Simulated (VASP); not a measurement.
# Ti3Al5 (Pmmm) in VASP: further runs

The runs below take Ti3Al5 through single point, with PBEsol.

All numbers are computed with VASP 6.6.1; they aren't measurements. Logs are shortened: lines on timing, memory, paths and dates and some standing lists are left out, and cuts for length are marked.

### Step 1. The cell of the first run

Symmetry: Pmmm, No. 47, orthorhombic system. Conventional cell: a = 3.885 Å, b = 4.002 Å, c = 7.569 Å, α = 90.00°, β = 90.00°, γ = 90.00°. Ti (site symmetry mm2) has 10 Al at 2.64 to 2.83 Å and 3 Ti at 2.79 to 3.56 Å within 3.6 Å. Within 3.6 Å of Ti (site symmetry mmm) lie 8 Al at 2.71 to 2.79 Å and 4 Ti at 2.79 Å. Al (site symmetry mmm) has 4 Al at 2.67 Å and 8 Ti at 2.79 to 2.83 Å within 3.5 Å. Within 3.5 Å of Al (site symmetry mmm) lie 4 Ti at 2.68 Å and 8 Al at 2.76 to 2.79 Å. Al (site symmetry mmm) has 4 Ti at 2.64 Å and 8 Al at 2.79 to 2.80 Å within 3.5 Å. Al (site symmetry mm2) has 6 Al at 2.67 to 2.80 Å and 6 Ti at 2.71 to 2.79 Å within 3.5 Å.

### Step 2. Single point, PBEsol (strain -0.0600 x Voigt [0, 0, 1, 0, 0, 0])

INCAR

```
  PREC = Accurate
  ENCUT = 520
  EDIFF = 1E-7
  ISMEAR = 0
  SIGMA = 0.15
  LREAL = F
  LASPH = T
  NELM = 60
  ALGO = Fast
  ISIF = 2
  LWAVE = F
  LCHARG = T
  GGA = PS
  LELF = T
  LVHAR = T
  NBANDS = 36
```

KPOINTS

```
regular mesh
0
Gamma
  10 10 6
```

POSCAR

```
Ti3Al5
1.0
    3.8854354518      0.0000000000      0.0000000000
    0.0000000000      4.0017892621      0.0000000000
    0.0000000000      0.0000000000      7.5692909906
Ti Al
3 5
Direct
    0.0000000000      0.5000000000      0.2646132917
    0.0000000000      0.5000000000      0.7353867083
    0.5000000000      0.5000000000      0.0000000000
    0.0000000000      0.0000000000      0.0000000000
    0.0000000000      0.0000000000      0.5000000000
    0.5000000000      0.5000000000      0.5000000000
    0.5000000000      0.0000000000      0.2417027397
    0.5000000000      0.0000000000      0.7582972603
```

Potentials or basis: VASP PAW PBE potentials, release 64 (Ti_sv, Al).

Started as:

```sh
> cat potpaw_PBE.64/Ti_sv/POTCAR potpaw_PBE.64/Al/POTCAR > POTCAR
> mpirun -np 1 vasp_std > vasp.out
```

OUTCAR:

```text
PREC = Accurate
   ENCUT = 520
   EDIFF = 1E-7
   ISMEAR = 0
   LREAL = F
   LASPH = T
   NELM = 60
   ISIF = 2
   GGA = PS

 ion  position               nearest neighbor table
   1  0.000  0.500  0.265-   6 2.64   6 2.64   5 2.68   5 2.68   3 2.79   3 2.79   7 2.79   7 2.79
                             7 2.79   7 2.79   4 2.83   4 2.83
   2  0.000  0.500  0.735-   6 2.64   6 2.64   5 2.68   5 2.68   3 2.79   3 2.79   8 2.79   8 2.79
                             8 2.79   8 2.79   4 2.83   4 2.83
   3  0.500  0.500  0.000-   7 2.71   8 2.71   7 2.71   8 2.71   4 2.79   4 2.79   4 2.79   4 2.79
                             1 2.79   2 2.79   1 2.79   2 2.79
   4  0.000  0.000  0.000-   7 2.67   8 2.67   7 2.67   8 2.67   3 2.79   3 2.79   3 2.79   3 2.79
                             1 2.83   1 2.83   2 2.83   2 2.83
   5  0.000  0.000  0.500-   1 2.68   2 2.68   1 2.68   2 2.68   7 2.76   8 2.76   7 2.76   8 2.76
                             6 2.79   6 2.79   6 2.79   6 2.79
   6  0.500  0.500  0.500-   1 2.64   2 2.64   1 2.64   2 2.64   5 2.79   5 2.79   5 2.79   5 2.79
                             8 2.80   7 2.80   7 2.80   8 2.80
   7  0.500  0.000  0.242-   4 2.67   4 2.67   3 2.71   3 2.71   5 2.76   5 2.76   1 2.79   1 2.79
                             1 2.79   1 2.79   6 2.80   6 2.80
   8  0.500  0.000  0.758-   4 2.67   4 2.67   3 2.71   3 2.71   5 2.76   5 2.76   2 2.79   2 2.79
                             2 2.79   2 2.79   6 2.80   6 2.80

  LATTYP: Found a simple orthorhombic cell.
 ALAT       =     3.8854354518
 B/A-ratio  =     1.0299461442
 C/A-ratio  =     1.9481190936

  Lattice vectors:

 A1 = (   3.8854354518,   0.0000000000,   0.0000000000)
 A2 = (   0.0000000000,   4.0017892621,   0.0000000000)
 A3 = (   0.0000000000,   0.0000000000,   7.5692909906)

Analysis of symmetry for initial positions (statically):
=====================================================================
 Subroutine PRICEL returns:
 Original cell was already a primitive cell.

 Routine SETGRP: Setting up the symmetry group for a
 simple orthorhombic supercell.

 Subroutine GETGRP returns: Found  8 space group operations
 (whereof  8 operations were pure point group operations)
 out of a pool of  8 trial point group operations.

The static configuration has the point symmetry D_2h.

Analysis of symmetry for dynamics (positions and initial velocities):
=====================================================================
 Subroutine PRICEL returns:
 Original cell was already a primitive cell.

 Routine SETGRP: Setting up the symmetry group for a
 simple orthorhombic supercell.

 Subroutine GETGRP returns: Found  8 space group operations
 (whereof  8 operations were pure point group operations)
 out of a pool of  8 trial point group operations.

The dynamic configuration has the point symmetry D_2h.

 Subroutine INISYM returns: Found  8 space group operations
 (whereof  8 operations are pure point group operations),
 and found     1 'primitive' translations

----------------------------------------------------------------------------------------

                                     Primitive cell

  volume of cell :     117.6926

  direct lattice vectors                    reciprocal lattice vectors
     3.885435452  0.000000000  0.000000000     0.257371410  0.000000000  0.000000000
     0.000000000  4.001789262  0.000000000     0.000000000  0.249888221  0.000000000
     0.000000000  0.000000000  7.569290991     0.000000000  0.000000000  0.132112770

  length of vectors
     3.885435452  4.001789262  7.569290991     0.257371410  0.249888221  0.132112770

  position of ions in fractional coordinates (direct lattice)
     0.000000000  0.500000000  0.264613292
     0.000000000  0.500000000  0.735386708
     0.500000000  0.500000000  0.000000000
     0.000000000  0.000000000  0.000000000
     0.000000000  0.000000000  0.500000000
     0.500000000  0.500000000  0.500000000
     0.500000000  0.000000000  0.241702740
     0.500000000  0.000000000  0.758297260

  ion indices of the primitive-cell ions
   primitive index   ion index
                 1           1
                 2           2
                 3           3
                 4           4
                 5           5
                 6           6
                 7           7
                 8           8

----------------------------------------------------------------------------------------

 KPOINTS: regular mesh

Automatic generation of k-mesh.
 Grid dimensions read from file:
 generate k-points for:   10   10    6

 Generating k-lattice:

  Cartesian coordinates                     Fractional coordinates (reciprocal lattice)
     0.025737141  0.000000000  0.000000000     0.100000000  0.000000000  0.000000000
     0.000000000  0.024988822  0.000000000     0.000000000  0.100000000  0.000000000
     0.000000000  0.000000000  0.022018795     0.000000000  0.000000000  0.166666667

  Length of vectors
     0.025737141  0.024988822  0.022018795

  Shift w.r.t. Gamma in fractional coordinates (k-lattice)
     0.000000000  0.000000000  0.000000000

 Subroutine IBZKPT returns following result:
 ===========================================

 Found    144 irreducible k-points:

 Following reciprocal coordinates:
            Coordinates               Weight
  0.000000  0.000000  0.000000      1.000000
  0.100000  0.000000  0.000000      2.000000
  0.200000  0.000000  0.000000      2.000000
  0.300000  0.000000  0.000000      2.000000
  0.400000  0.000000  0.000000      2.000000
  0.500000  0.000000  0.000000      1.000000
[... 16 lines left out ...]
  0.400000  0.300000  0.000000      4.000000
  0.500000  0.300000  0.000000      2.000000
 [... further k-points ...]
   k-points           NKPTS =    144   k-points in BZ     NKDIM =    144   number of bands    NBANDS=     36
   number of dos      NEDOS =    301   number of ions     NIONS =      8
   total plane-waves  NPLWV =  50400
   dimension x,y,z NGX =    30 NGY =   30 NGZ =   56
   dimension x,y,z NGXF=    60 NGYF=   60 NGZF=  112
   ions per type =               3   5
   NGX,Y,Z   is equivalent  to a cutoff of  12.84, 12.46, 12.30 a.u.
   NGXF,Y,Z  is equivalent  to a cutoff of  25.67, 24.93, 24.60 a.u.
 SYSTEM =  unknown system
   PREC   = accura    normal or accurate (medium, high low for compatibility)
   ISTART =      0    job   : 0-new  1-cont  2-samecut
   ICHARG =      2    charge: 1-file 2-atom 10-const
   ISPIN  =      1    spin polarized calculation?
   LNONCOLLINEAR =      F non collinear calculations
   LSORBIT =      F    spin-orbit coupling
   LASPH  =      T    aspherical Exc in radial PAW
   ENCUT  =  520.0 eV  38.22 Ry    6.18 a.u.   7.22  7.44 14.07*2*pi/ulx,y,z
   NELM   =     60;   NELMIN=  2; NELMDL= -5     # of ELM steps
   EDIFF  = 0.1E-06   stopping-criterion for ELM
   LREAL  =      F    real-space projection
   EDIFFG = 0.1E-05   stopping-criterion for IOM
   NSW    =      0    number of steps for IOM
   IBRION =     -1    ionic relax: 0-MD 1-quasi-New 2-CG
   NFREE  =      0    steps in history (QN), initial steepest desc. (CG)
   ISIF   =      2    stress and relaxation
   ISYM   =      2    0-nonsym 1-usesym 2-fastsym
   POTIM  = 0.5000    time-step for ionic-motion
   TEBEG  =    0.0;   TEEND  =   0.0 temperature during run
   PSTRESS=    0.0 pullay stress
   NELECT =      51.0000    total number of electrons
   NUPDOWN=      -1.0000    fix difference up-down
   EMIN   =  10.00;   EMAX   =-10.00  energy-range for DOS
   EFERMI =   0.00;   METHOD = LEGACY
   ISMEAR =     0;   SIGMA  =   0.15  broadening in eV -4-tet -1-fermi 0-gaus
   EFERMI_NEDOS =   21; number of points for ismear=-14 and -15
   IALGO  =     68    algorithm
   IMIX   =      4    mixing-type and parameters
     AMIX     =   0.40;   BMIX     =  1.00
     AMIX_MAG =   1.60;   BMIX_MAG =  1.00
  volume/ion in A,a.u.               =      14.71        99.28
  Fermi-wavevector in a.u.,A,eV,Ry     =   1.238840  2.341068 20.881192  1.534724
  Thomas-Fermi vector in A             =   2.373348
   LORBIT       =      0    0 simple, 1 ext, 2 COOP (PROOUT), +10 PAW based schemes
   GGA     = PS    functional components
   LHFCALC =     F    Hartree Fock is set to
   AEXX    =    0.0000 exact exchange contribution
   IVDW    =     0    specifies the selected vdW correction
   LEPSILON=     F    determine dielectric tensor
   LRPA    =     F    only Hartree local field effects (RPA)
 non-spin polarized calculation
 RMM-DIIS sequential band-by-band and
 Gauss-broadening in eV      SIGMA  =   0.15
  energy-cutoff  :      520.00
  volume of cell :      117.69
 maximum number of plane-waves:      3196
 NGX is ok and might be reduce to    30

 number of electron      50.9999999 magnetization

 Free energy of the ion-electron system (eV)
  ---------------------------------------------------
  ext. energy  EPLUGINS =         0.00000000
  ---------------------------------------------------
  free energy    TOTEN  =       -48.50830342 eV

  energy without entropy =      -48.45920445  energy(sigma->0) =      -48.48375393

 E-fermi :   9.2866     XC(G=0): -11.3457

 val. band max:        9.2809885125   @ k =   0.2000   0.0000   0.3333
 cond. band min:       9.2925378647   @ k =   0.0000   0.2000   0.0000
 fundamental gap:      0.0115493522
 Fermi energy:         9.2865853105

 k-point     1 :       0.0000    0.0000    0.0000
  band No.  band energies     occupation
      1     -46.9888      2.00000
      2     -46.9739      2.00000
      3     -46.7998      2.00000
      4     -23.4862      2.00000
      5     -23.4681      2.00000
      6     -23.4443      2.00000
[... 28 lines left out ...]
     35      13.0312      0.00000
     36      13.1704      0.00000

 k-point     2 :       0.1000    0.0000    0.0000
  band No.  band energies     occupation
      1     -46.9876      2.00000
      2     -46.9738      2.00000
      3     -46.8009      2.00000
      4     -23.4847      2.00000
      5     -23.4680      2.00000
      6     -23.4521      2.00000
[... 28 lines left out ...]
     35      12.7129      0.00000
     36      13.0915      0.00000

 k-point     3 :       0.2000    0.0000    0.0000
  band No.  band energies     occupation
      1     -46.9843      2.00000
      2     -46.9736      2.00000
      3     -46.8037      2.00000
      4     -23.4808      2.00000
      5     -23.4687      2.00000
      6     -23.4675      2.00000
[... 28 lines left out ...]
     35      12.8971      0.00000
     36      13.1759      0.00000

 k-point     4 :       0.3000    0.0000    0.0000
  band No.  band energies     occupation
      1     -46.9800      2.00000
      2     -46.9732      2.00000
      3     -46.8074      2.00000
      4     -23.4844      2.00000
      5     -23.4784      2.00000
      6     -23.4757      2.00000
[... 28 lines left out ...]
     35      12.7041      0.00000
     36      13.1354      0.00000

 k-point     5 :       0.4000    0.0000    0.0000
  band No.  band energies     occupation
      1     -46.9765      2.00000
      2     -46.9729      2.00000
      3     -46.8105      2.00000
      4     -23.4956      2.00000
      5     -23.4944      2.00000
      6     -23.4713      2.00000
[... 655 lines left out ...]
 k-point    22 :       0.3000    0.3000    0.0000
  band No.  band energies     occupation
      1     -46.9795      2.00000
      2     -46.9728      2.00000
      3     -46.8069      2.00000
      4     -23.4886      2.00000
      5     -23.4824      2.00000
      6     -23.4782      2.00000
[... 28 lines left out ...]
     35      12.2633      0.00000
     36      12.5831      0.00000

 k-point    23 :       0.4000    0.3000    0.0000
  band No.  band energies     occupation
      1     -46.9760      2.00000
      2     -46.9725      2.00000
      3     -46.8100      2.00000
      4     -23.4936      2.00000
      5     -23.4922      2.00000
      6     -23.4837      2.00000
[... 28 lines left out ...]
     35      12.2824      0.00000
     36      12.4771      0.00000

 k-point    24 :       0.5000    0.3000    0.0000
  band No.  band energies     occupation
      1     -46.9746      2.00000
      2     -46.9724      2.00000
      3     -46.8113      2.00000
      4     -23.4999      2.00000
      5     -23.4954      2.00000
      6     -23.4817      2.00000
[... 28 lines left out ...]
     35      12.0058      0.00000
     36      12.6779      0.00000

 [... further k-points ...]
[... 5 lines left out ...]
  --------------------------------------------------------------------------------------
  -------------------------------------------------------------------------------------
  Total        4.4502621      3.9241124     10.2208381      0.0000000      0.0000000      0.0000000
  in kB       60.5824819     53.4198795    139.1387113      0.0000000      0.0000000      0.0000000
  external PRESSURE =      84.3803576 kB  Pullay stress =       0.0000000 kB

 VOLUME and BASIS-vectors are now :
 -----------------------------------------------------------------------------
  energy-cutoff  :      520.00
  volume of cell :      117.69
      direct lattice vectors                 reciprocal lattice vectors
     3.885435452  0.000000000  0.000000000     0.257371410  0.000000000  0.000000000
     0.000000000  4.001789262  0.000000000     0.000000000  0.249888221  0.000000000
     0.000000000  0.000000000  7.569290991     0.000000000  0.000000000  0.132112770

 POSITION                                       TOTAL-FORCE (eV/Angst)
 -----------------------------------------------------------------------------------
      0.00000      2.00089      2.00294         0.000000      0.000000     -0.228776
      0.00000      2.00089      5.56636        -0.000000      0.000000      0.228776
      1.94272      2.00089      0.00000        -0.000000     -0.000000     -0.000000
      0.00000      0.00000      0.00000        -0.000000     -0.000000     -0.000000
      0.00000      0.00000      3.78465        -0.000000     -0.000000     -0.000000
      1.94272      2.00089      3.78465        -0.000000     -0.000000     -0.000000
      1.94272      0.00000      1.82952        -0.000000     -0.000000      0.149104
      1.94272      0.00000      5.73977        -0.000000     -0.000000     -0.149104
 -----------------------------------------------------------------------------------
    total drift:                                0.000000      0.000000      0.000000

  FREE ENERGIE OF THE ION-ELECTRON SYSTEM (eV)
  ---------------------------------------------------
  free  energy   TOTEN  =       -48.5083034169 eV

  energy  without entropy=      -48.4592044530  energy(sigma->0) =      -48.48375393
```

Wall time 21 min (1 thread of Intel Xeon 6975P-C (Granite Rapids), shared host); peak memory 0.55 GiB.

Results:

* Free energy: -48.5083 eV
* Pressure: 8.4 GPa
* Largest force: 0.229 eV/Å
* Band gap on the k mesh: zero (an odd number of electrons rules out a gap without spin polarisation)

Forces in eV/Å, atoms in the order of the input:
```
Ti   0.000  0.000 -0.229
Ti   0.000  0.000  0.229
Ti   0.000  0.000  0.000
Al   0.000  0.000  0.000
Al   0.000  0.000  0.000
Al   0.000  0.000  0.000
Al   0.000  0.000  0.149
Al   0.000  0.000 -0.149
```

Levels at points of the mesh, in eV from the Fermi level:
| k point | band 24 | band 25 | band 26 | band 27 | band 28 | band 29 |
| --- | --- | --- | --- | --- | --- | --- |
| (0.00, 0.00, 0.00) | -0.70 | -0.57 | -0.55 | -0.10 | 0.74 | 0.78 |
| (0.50, 0.00, 0.00) | -0.86 | -0.34 | -0.26 | 0.74 | 0.82 | 1.43 |
| (0.00, 0.50, 0.00) | -0.34 | 0.03 | 0.67 | 1.05 | 1.11 | 1.66 |
| (0.50, 0.50, 0.00) | -0.77 | -0.65 | 0.16 | 0.18 | 1.12 | 1.24 |
| (0.00, 0.00, 0.50) | -0.64 | -0.62 | -0.52 | 0.01 | 0.54 | 0.90 |
| (0.50, 0.00, 0.50) | -0.87 | -0.64 | -0.44 | 0.95 | 1.11 | 1.40 |
| (0.00, 0.50, 0.50) | 0.72 | 0.77 | 0.87 | 0.88 | 0.96 | 1.29 |
| (0.50, 0.50, 0.50) | -1.52 | -0.95 | -0.50 | -0.15 | 1.18 | 1.19 |

Caveat: the cell differs from its parent crystal (strain -0.0600 x Voigt [0, 0, 1, 0, 0, 0]); the stress differs along the axes, from 5 to 14 GPa; the PAW data sets were made with another functional, which shifts forces and pressure a little.

### Step 3. Single point, PBEsol (strain -0.0450 x Voigt [0, 0, 1, 0, 0, 0])

INCAR

```
SYSTEM = Ti3Al5
PREC = Accurate ; ENCUT = 520
EDIFF = 1E-7 ; ISMEAR = 0
SIGMA = 0.15 ; LREAL = .False.
LASPH = .True. ; NELM = 80
ALGO = Fast ; ISIF = 2
LWAVE = .False. ; LCHARG = .False.
GGA = PS ; NBANDS = 36
```

KPOINTS

```
Automatic mesh
0
Gamma
  10 10 6
  0 0 0
```

Edit POSCAR of step 2 so:

```diff
@@ -4,3 +4,3 @@
     0.0000000000      4.0017892621      0.0000000000
-    0.0000000000      0.0000000000      7.5692909906
+    0.0000000000      0.0000000000      7.6900775489
 Ti Al
```

Potentials or basis: VASP PAW PBE potentials, release 64 (Ti_sv, Al).

Started as:

```sh
> cat potpaw_PBE.64/Ti_sv/POTCAR potpaw_PBE.64/Al/POTCAR > POTCAR
> mpirun -np 1 vasp_std > vasp.out
```

Run time: 23 min. Hardware: 1 thread of Intel Xeon 6975P-C (Granite Rapids), shared host; peak memory 0.57 GiB.

Results (log left out):

| Quantity | Value |
| --- | --- |
| Free energy | -48.6502 eV |
| Pressure | 6.1 GPa |
| Largest force | 0.163 eV/Å |
| Band gap on the k mesh | zero (an odd number of electrons rules out a gap without spin polarisation) |

Forces on the atoms (eV/Å):
```
Ti   0.000  0.000 -0.163
Ti   0.000  0.000  0.163
Ti   0.000  0.000  0.000
Al   0.000  0.000  0.000
Al   0.000  0.000  0.000
Al   0.000  0.000  0.000
Al   0.000  0.000  0.113
Al   0.000  0.000 -0.113
```

Stress tensor (GPa, compression positive):
```
 4.27  0.00  0.00
 0.00  3.79  0.00
 0.00  0.00 10.24
```

Levels at points of the mesh, in eV from the Fermi level:
```
           k point  band 23  band 24  band 25  band 26  band 27  band 28  band 29  band 30
(0.00, 0.00, 0.00)    -0.80    -0.71    -0.66    -0.49    -0.04     0.73     0.78     0.82
(0.50, 0.00, 0.00)    -0.96    -0.87    -0.38    -0.21     0.80     0.82     1.46     1.53
(0.00, 0.50, 0.00)    -0.66    -0.32     0.04     0.72     1.08     1.13     1.66     1.75
(0.50, 0.50, 0.00)    -1.70    -0.77    -0.71     0.08     0.11     1.15     1.26     1.32
(0.00, 0.00, 0.50)    -0.80    -0.63    -0.59    -0.45     0.05     0.56     0.90     0.97
(0.50, 0.00, 0.50)    -1.08    -0.81    -0.65    -0.45     0.96     1.16     1.42     1.45
(0.00, 0.50, 0.50)    -0.97     0.76     0.77     0.83     0.91     0.98     1.35     1.40
(0.50, 0.50, 0.50)    -1.86    -1.54    -0.98    -0.54    -0.16     1.21     1.21     1.32
```

Caveat: the cell differs from its parent crystal (strain -0.0450 x Voigt [0, 0, 1, 0, 0, 0]); the stress differs along the axes, from 4 to 10 GPa; the PAW data sets were made with another functional, which shifts forces and pressure a little.
